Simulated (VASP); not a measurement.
# ZnCu2SnS4 (I-4) in VASP: notebook

ZnCu2SnS4 is run at these levels: PBE; tasks: single point.

Everything below comes from runs of VASP 6.6.1. Logs are shortened: lines on timing, memory, paths and dates and some standing lists are left out, and cuts for length are marked.

## 1. The cell of the first run

Symmetry: I-4, No. 82, tetragonal system. The conventional cell has a = 5.414 Å, b = 5.414 Å, c = 10.822 Å, α = 90.00°, β = 90.00°, γ = 90.00°. Zn (site symmetry -4) has 4 S at 2.34 Å within 3.1 Å. Cu (site symmetry -4) has 4 S at 2.30 Å within 3.0 Å. Cu (site symmetry -4) has 4 S at 2.30 Å within 3.0 Å. Sn (site symmetry -4) has 4 S at 2.44 Å within 3.2 Å. S (site symmetry 1) has 2 Cu at 2.30 Å and 1 Zn at 2.34 Å and 1 Sn at 2.44 Å within 3.0 Å.

## 2. Single point, PBE

Input file INCAR:

```
PREC = Accurate ; ENCUT = 520
EDIFF = 1E-6 ; ISMEAR = -1
SIGMA = 0.02 ; LREAL = False
LASPH = True ; NELM = 80
ALGO = Normal ; ISIF = 2
LWAVE = False ; LCHARG = True
GGA = PE ; LELF = True
LVHAR = True ; NBANDS = 46
```

Input file KPOINTS:

```
Automatic mesh
0
Gamma
  6 6 6
```

Input file POSCAR:

```
ZnCu2SnS4
1.0
   -2.7070239538      2.7070239538      5.4111010438
    2.7070239538     -2.7070239538      5.4111010438
    2.7070239538      2.7070239538     -5.4111010438
Zn Cu Sn S
1 2 1 4
Direct
    0.2500000000      0.7500000000      0.5000000000
    0.0000000000      0.0000000000      0.0000000000
    0.7500000000      0.2500000000      0.5000000000
    0.5000000000      0.5000000000      0.0000000000
    0.3713035308      0.8934250789      1.0064641451
    0.1065749211      0.1130390662      0.4778784519
    0.8869609338      0.3648393857     -0.0064641451
    0.6351606143      0.6286964692      0.5221215481
```

Potentials or basis: VASP PAW PBE potentials, release 64 (Zn, Cu, Sn_d, S).

Launch:

```console
$ cat potpaw_PBE.64/Zn/POTCAR potpaw_PBE.64/Cu/POTCAR potpaw_PBE.64/Sn_d/POTCAR potpaw_PBE.64/S/POTCAR > POTCAR
$ mpirun -np 1 vasp_std > vasp.out
```

OUTCAR:

```text
PREC = Accurate
   ENCUT = 520
   EDIFF = 1E-6
   ISMEAR = -1
   LREAL = False
   LASPH = True
   NELM = 80
   ISIF = 2
   GGA = PE

 ion  position               nearest neighbor table
   1  0.250  0.750  0.500-   5 2.34   8 2.34   7 2.34   6 2.34
   2  0.000  0.000  0.000-   6 2.30   7 2.30   5 2.30   8 2.30
   3  0.750  0.250  0.500-   5 2.30   6 2.30   8 2.30   7 2.30
   4  0.500  0.500  0.000-   7 2.44   6 2.44   8 2.44   5 2.44
   5  0.371  0.893  0.006-   3 2.30   2 2.30   1 2.34   4 2.44
   6  0.107  0.113  0.478-   3 2.30   2 2.30   1 2.34   4 2.44
   7  0.887  0.365  0.994-   3 2.30   2 2.30   1 2.34   4 2.44
   8  0.635  0.629  0.522-   3 2.30   2 2.30   1 2.34   4 2.44

  LATTYP: Found a body centered tetragonal cell.
 ALAT       =     5.4140479076
 C/A-ratio  =     1.9989114009

  Lattice vectors:

 A1 = (  -2.7070239538,   2.7070239538,   5.4111010438)
 A2 = (   2.7070239538,  -2.7070239538,   5.4111010438)
 A3 = (   2.7070239538,   2.7070239538,  -5.4111010438)

Analysis of symmetry for initial positions (statically):
=====================================================================
 Subroutine PRICEL returns:
 Original cell was already a primitive cell.

 Routine SETGRP: Setting up the symmetry group for a
 body centered tetragonal supercell.

 Subroutine GETGRP returns: Found  4 space group operations
 (whereof  4 operations were pure point group operations)
 out of a pool of 16 trial point group operations.

The static configuration has the point symmetry S_4 .

Analysis of symmetry for dynamics (positions and initial velocities):
=====================================================================
 Subroutine PRICEL returns:
 Original cell was already a primitive cell.

 Routine SETGRP: Setting up the symmetry group for a
 body centered tetragonal supercell.

 Subroutine GETGRP returns: Found  4 space group operations
 (whereof  4 operations were pure point group operations)
 out of a pool of 16 trial point group operations.

The dynamic configuration has the point symmetry S_4 .

 Subroutine INISYM returns: Found  4 space group operations
 (whereof  4 operations are pure point group operations),
 and found     1 'primitive' translations

----------------------------------------------------------------------------------------

                                     Primitive cell

  volume of cell :     158.6097

  direct lattice vectors                    reciprocal lattice vectors
    -2.707023954  2.707023954  5.411101044     0.000000000  0.184704683  0.092402636
     2.707023954 -2.707023954  5.411101044     0.184704683  0.000000000  0.092402636
     2.707023954  2.707023954 -5.411101044     0.184704683  0.184704683  0.000000000

  length of vectors
     6.628421522  6.628421522  6.628421522     0.206528610  0.206528610  0.261211867

  position of ions in fractional coordinates (direct lattice)
     0.250000000  0.750000000  0.500000000
     0.000000000  0.000000000  0.000000000
     0.750000000  0.250000000  0.500000000
     0.500000000  0.500000000  0.000000000
     0.371303531  0.893425079  0.006464145
     0.106574921  0.113039066  0.477878452
     0.886960934  0.364839386  0.993535855
     0.635160614  0.628696469  0.522121548

  ion indices of the primitive-cell ions
   primitive index   ion index
                 1           1
                 2           2
                 3           3
                 4           4
                 5           5
                 6           6
                 7           7
                 8           8

----------------------------------------------------------------------------------------

 KPOINTS: Automatic mesh

Automatic generation of k-mesh.
 Grid dimensions read from file:
 generate k-points for:    6    6    6

 Generating k-lattice:

  Cartesian coordinates                     Fractional coordinates (reciprocal lattice)
     0.000000000  0.030784114  0.015400439     0.166666667 -0.000000000  0.000000000
     0.030784114  0.000000000  0.015400439    -0.000000000  0.166666667  0.000000000
     0.030784114  0.030784114  0.000000000     0.000000000  0.000000000  0.166666667

  Length of vectors
     0.034421435  0.034421435  0.043535311

  Shift w.r.t. Gamma in fractional coordinates (k-lattice)
     0.000000000  0.000000000  0.000000000

 Subroutine IBZKPT returns following result:
 ===========================================

 Found     36 irreducible k-points:

 Following reciprocal coordinates:
            Coordinates               Weight
  0.000000  0.000000  0.000000      1.000000
  0.166667  0.000000  0.000000      8.000000
  0.333333  0.000000 -0.000000      8.000000
  0.500000 -0.000000  0.000000      4.000000
  0.166667  0.166667 -0.000000      8.000000
  0.333333  0.166667 -0.000000      8.000000
[... 16 lines left out ...]
  0.333333 -0.333333  0.166667      4.000000
 -0.166667  0.333333  0.166667      8.000000
 [... further k-points ...]
   k-points           NKPTS =     36   k-points in BZ     NKDIM =     36   number of bands    NBANDS=     46
   number of dos      NEDOS =    301   number of ions     NIONS =      8
   total plane-waves  NPLWV = 125000
   dimension x,y,z NGX =    50 NGY =   50 NGZ =   50
   dimension x,y,z NGXF=   100 NGYF=  100 NGZF=  100
   ions per type =               1   2   1   4
   NGX,Y,Z   is equivalent  to a cutoff of  12.54, 12.54, 12.54 a.u.
   NGXF,Y,Z  is equivalent  to a cutoff of  25.08, 25.08, 25.08 a.u.
 SYSTEM =  unknown system
   PREC   = accura    normal or accurate (medium, high low for compatibility)
   ISTART =      0    job   : 0-new  1-cont  2-samecut
   ICHARG =      2    charge: 1-file 2-atom 10-const
   ISPIN  =      1    spin polarized calculation?
   LNONCOLLINEAR =      F non collinear calculations
   LSORBIT =      F    spin-orbit coupling
   LASPH  =      T    aspherical Exc in radial PAW
   ENCUT  =  520.0 eV  38.22 Ry    6.18 a.u.  12.32 12.32 12.32*2*pi/ulx,y,z
   NELM   =     80;   NELMIN=  2; NELMDL= -5     # of ELM steps
   EDIFF  = 0.1E-05   stopping-criterion for ELM
   LREAL  =      F    real-space projection
   EDIFFG = 0.1E-04   stopping-criterion for IOM
   NSW    =      0    number of steps for IOM
   IBRION =     -1    ionic relax: 0-MD 1-quasi-New 2-CG
   NFREE  =      0    steps in history (QN), initial steepest desc. (CG)
   ISIF   =      2    stress and relaxation
   ISYM   =      2    0-nonsym 1-usesym 2-fastsym
   POTIM  = 0.5000    time-step for ionic-motion
   TEBEG  =    0.0;   TEEND  =   0.0 temperature during run
   PSTRESS=    0.0 pullay stress
   NELECT =      72.0000    total number of electrons
   NUPDOWN=      -1.0000    fix difference up-down
   EMIN   =  10.00;   EMAX   =-10.00  energy-range for DOS
   EFERMI =   0.00;   METHOD = LEGACY
   ISMEAR =    -1;   SIGMA  =   0.02  broadening in eV -4-tet -1-fermi 0-gaus
   EFERMI_NEDOS =   21; number of points for ismear=-14 and -15
   IALGO  =     38    algorithm
   IMIX   =      4    mixing-type and parameters
     AMIX     =   0.40;   BMIX     =  1.00
     AMIX_MAG =   1.60;   BMIX_MAG =  1.00
  volume/ion in A,a.u.               =      19.83       133.79
  Fermi-wavevector in a.u.,A,eV,Ry     =   1.258179  2.377613 21.538214  1.583014
  Thomas-Fermi vector in A             =   2.391801
   LORBIT       =      0    0 simple, 1 ext, 2 COOP (PROOUT), +10 PAW based schemes
   GGA     = PE    functional components
   LHFCALC =     F    Hartree Fock is set to
   AEXX    =    0.0000 exact exchange contribution
   IVDW    =     0    specifies the selected vdW correction
   LEPSILON=     F    determine dielectric tensor
   LRPA    =     F    only Hartree local field effects (RPA)
 non-spin polarized calculation
  energy-cutoff  :      520.00
  volume of cell :      158.61
 maximum number of plane-waves:      4325
 NGX is ok and might be reduce to    50

 number of electron      71.9999999 magnetization

 Free energy of the ion-electron system (eV)
  ---------------------------------------------------
  ext. energy  EPLUGINS =         0.00000000
  ---------------------------------------------------
  free energy    TOTEN  =       -32.55786417 eV

  energy without entropy =      -32.55785136  energy(sigma->0) =      -32.55785777

 E-fermi :   5.1146     XC(G=0):  -9.8372

 val. band max:        5.0079569376   @ k =   0.0000   0.0000   0.0000
 cond. band min:       5.2191258805   @ k =   0.0000   0.0000   0.0000
 fundamental gap:      0.2111689429
 Fermi energy:         5.1145738166

 k-point     1 :       0.0000    0.0000    0.0000
  band No.  band energies     occupation
      1     -17.2934      2.00000
      2     -17.2893      2.00000
      3     -17.2893      2.00000
      4     -17.2111      2.00000
      5     -17.2056      2.00000
      6      -9.5867      2.00000
[... 38 lines left out ...]
     45      10.2852      0.00000
     46      10.7188      0.00000

 k-point     2 :       0.1667    0.0000    0.0000
  band No.  band energies     occupation
      1     -17.2935      2.00000
      2     -17.2894      2.00000
      3     -17.2893      2.00000
      4     -17.2109      2.00000
      5     -17.2055      2.00000
      6      -9.4923      2.00000
[... 38 lines left out ...]
     45      10.3839      0.00000
     46      10.6969      0.00000

 k-point     3 :       0.3333    0.0000   -0.0000
  band No.  band energies     occupation
      1     -17.2937      2.00000
      2     -17.2896      2.00000
      3     -17.2892      2.00000
      4     -17.2106      2.00000
      5     -17.2054      2.00000
      6      -9.2351      2.00000
[... 38 lines left out ...]
     45      10.7854      0.00000
     46      11.0100      0.00000

 k-point     4 :       0.5000   -0.0000    0.0000
  band No.  band energies     occupation
      1     -17.2939      2.00000
      2     -17.2898      2.00000
      3     -17.2892      2.00000
      4     -17.2105      2.00000
      5     -17.2053      2.00000
      6      -8.9882      2.00000
[... 920 lines left out ...]
     45      11.0225      0.00000
     46      11.2301      0.00000

 k-point    23 :       0.3333   -0.3333    0.1667
  band No.  band energies     occupation
      1     -17.2940      2.00000
      2     -17.2898      2.00000
      3     -17.2893      2.00000
      4     -17.2103      2.00000
      5     -17.2052      2.00000
      6      -8.9689      2.00000
[... 38 lines left out ...]
     45      10.8758      0.00000
     46      11.0915      0.00000

 k-point    24 :      -0.1667    0.3333    0.1667
  band No.  band energies     occupation
      1     -17.2939      2.00000
      2     -17.2897      2.00000
      3     -17.2892      2.00000
      4     -17.2105      2.00000
      5     -17.2053      2.00000
      6      -9.0065      2.00000
[... 38 lines left out ...]
     45      10.8795      0.00000
     46      11.2167      0.00000

 [... further k-points ...]
[... 5 lines left out ...]
  --------------------------------------------------------------------------------------
  -------------------------------------------------------------------------------------
  Total        2.4046535      2.4046535      2.3892601      0.0000001      0.0000000      0.0000000
  in kB       24.2903209     24.2903209     24.1348260      0.0000007      0.0000000      0.0000000
  external PRESSURE =      24.2384893 kB  Pullay stress =       0.0000000 kB

 VOLUME and BASIS-vectors are now :
 -----------------------------------------------------------------------------
  energy-cutoff  :      520.00
  volume of cell :      158.61
      direct lattice vectors                 reciprocal lattice vectors
    -2.707023954  2.707023954  5.411101044     0.000000000  0.184704683  0.092402636
     2.707023954 -2.707023954  5.411101044     0.184704683  0.000000000  0.092402636
     2.707023954  2.707023954 -5.411101044     0.184704683  0.184704683  0.000000000

 POSITION                                       TOTAL-FORCE (eV/Angst)
 -----------------------------------------------------------------------------------
      2.70702      0.00000      2.70555        -0.000000      0.000000      0.000000
      0.00000      0.00000      0.00000        -0.000000      0.000000      0.000000
      0.00000      2.70702      2.70555        -0.000000      0.000000      0.000000
      0.00000      0.00000      5.41110        -0.000000      0.000000      0.000000
      1.43089     -1.39590      6.80860         0.116513     -0.048394      0.051306
      1.31113      1.27613     -1.39750        -0.048394     -0.116513     -0.051306
      1.27613      4.10292      1.39750        -0.116513      0.048394      0.051306
      1.39590      1.43089      4.01361         0.048394      0.116513     -0.051306
 -----------------------------------------------------------------------------------
    total drift:                                0.000010      0.000010      0.000014

  FREE ENERGIE OF THE ION-ELECTRON SYSTEM (eV)
  ---------------------------------------------------
  free  energy   TOTEN  =       -32.5578641744 eV

  energy  without entropy=      -32.5578513585  energy(sigma->0) =      -32.55785777
```

It took 4.2 min on 1 thread of Intel Xeon 6975P-C (Granite Rapids), shared host; peak memory 0.51 GiB.

What came out:

```
Free energy            : -32.5579 eV
Pressure               : 2.4 GPa
Largest force          : 0.136 eV/Å
Band gap on the k mesh : 0.21 eV
```

Forces on the atoms (eV/Å):
```
Zn   0.000  0.000  0.000
Cu   0.000  0.000  0.000
Cu   0.000  0.000  0.000
Sn   0.000  0.000  0.000
S    0.117 -0.048  0.051
S   -0.048 -0.117 -0.051
S   -0.117  0.048  0.051
S    0.048  0.117 -0.051
```

Caveat: semilocal functionals underestimate gaps, and a narrow one can read as zero; spin-orbit coupling is left out, which moves the levels of the heavy elements.

[end of part 1 of 2]
